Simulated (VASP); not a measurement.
Input of a VASP 6.6.1 run:

The input INCAR:

```
SYSTEM = ScSi2
  ALGO = Normal
  EDIFF = 1E-6
  ENCUT = 500
  GGA = PE
  GGA_COMPAT = .False.
  ISIF = 2
  ISMEAR = -1
  LASPH = .True.
  LCHARG = .True.
  LELF = .True.
  LREAL = .False.
  LVHAR = .True.
  LWAVE = .False.
  NBANDS = 16
  NELM = 120
  PREC = Accurate
  SIGMA = 0.05
```

KPOINTS

```
k-points
0
Gamma
  8 8 7
  0 0 0
```

The input POSCAR:

```
ScSi2
1.0
    3.7081634180      0.0000000000      0.0000000000
   -1.8540817090      3.2113637214      0.0000000000
    0.0000000000      0.0000000000      3.9209268928
Sc Si
1 2
Direct
    0.0000000000      0.0000000000      0.0000000000
    0.6666666667      0.3333333333      0.5000000000
    0.3333333333      0.6666666667      0.5000000000
```

Potentials or basis: VASP PAW PBE potentials, release 64 (Sc_sv, Si).

The run is started by

```bash
$ cat potpaw_PBE.64/Sc_sv/POTCAR potpaw_PBE.64/Si/POTCAR > POTCAR
$ mpirun -np 1 vasp_std > vasp.out
```

(1) What does it give for the pressure?

(2) Estimate the band gap on the k mesh.

Answers

(1) 17.9 GPa.

(2) zero (an odd number of electrons rules out a gap without spin polarisation).

Caveat: the stress differs along the axes, from -2 to 28 GPa; an odd number of electrons without spin polarisation forces a metal; a magnetic or distorted state may lie lower.

Cost: the PBE single point behind this (3 atoms in its input) needed 29 s (wall time) on one MPI rank of Intel Xeon 8481C. The host was shared with other jobs.
